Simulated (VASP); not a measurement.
Crystal: Na3Ga.

```xyz
4
Lattice="5.2600 0.0000 0.0000 0.0000 5.2600 0.0000 0.0000 0.0000 5.2600" Properties=species:S:1:pos:R:3 pbc="T T T"
Ga    0.0000    0.0000    0.0000
Na    2.6300    0.0000    0.0000
Na    0.0000    0.0000    2.6300
Na    0.0000    2.6300    0.0000
```

| Item | Value |
| --- | --- |
| Program | VASP 6.6.1 |
| Task | relaxation of cell and atoms |
| Functional | LDA |
| Potentials or basis | VASP PAW LDA potentials, release 64 (Ga_d, Na_pv) |
| Cutoff | 500 eV |
| k mesh | 5 × 5 × 5 |
| Occupations | fermi-dirac, width 0.1 eV |
| Spin | no spin polarisation |

At the start: pressure 3.1 GPa; volume 36.38 Å³/atom.

Problem. How do energy, volume and symmetry change on relaxing?

Solution. Over 4 steps the energy falls by 71.2 meV/atom and the volume is 45.03 Å³/atom (+23.8 %); space group Pm-3m (No. 221, to 0.1 Å) before and after.

Step by step:
| step | energy change (eV) | largest force (eV/Å) | pressure (GPa) | volume (Å³) |
| --- | --- | --- | --- | --- |
| 1 | 0.0000 | 0.0000 | 3.09 | 145.53 |
| 2 | -0.2074 | 0.0000 | 1.38 | 160.81 |
| 3 | -0.2823 | 0.0000 | 0.22 | 176.65 |
| 4 | -0.2849 | 0.0000 | 0.02 | 180.13 |

Final structure:
```
Ga Na
1.0
     5.64762    0.00000    0.00000
     0.00000    5.64762    0.00000
     0.00000    0.00000    5.64762
Ga Na
1 3
Direct
  0.00000 0.00000 0.00000
  0.50000 0.00000 0.00000
  0.00000 0.00000 0.50000
  0.00000 0.50000 0.00000
```

Caveat: the volume moved by over 15 % at a fixed basis, so the end points are rough.

The LDA cell relaxation behind this (4 atoms in its input) needed 1.7 min of wall time on one MPI rank of Intel Xeon 8481C. The command was `mpirun -np 1 vasp_std > vasp.out`. The host was shared, so the time is rough.
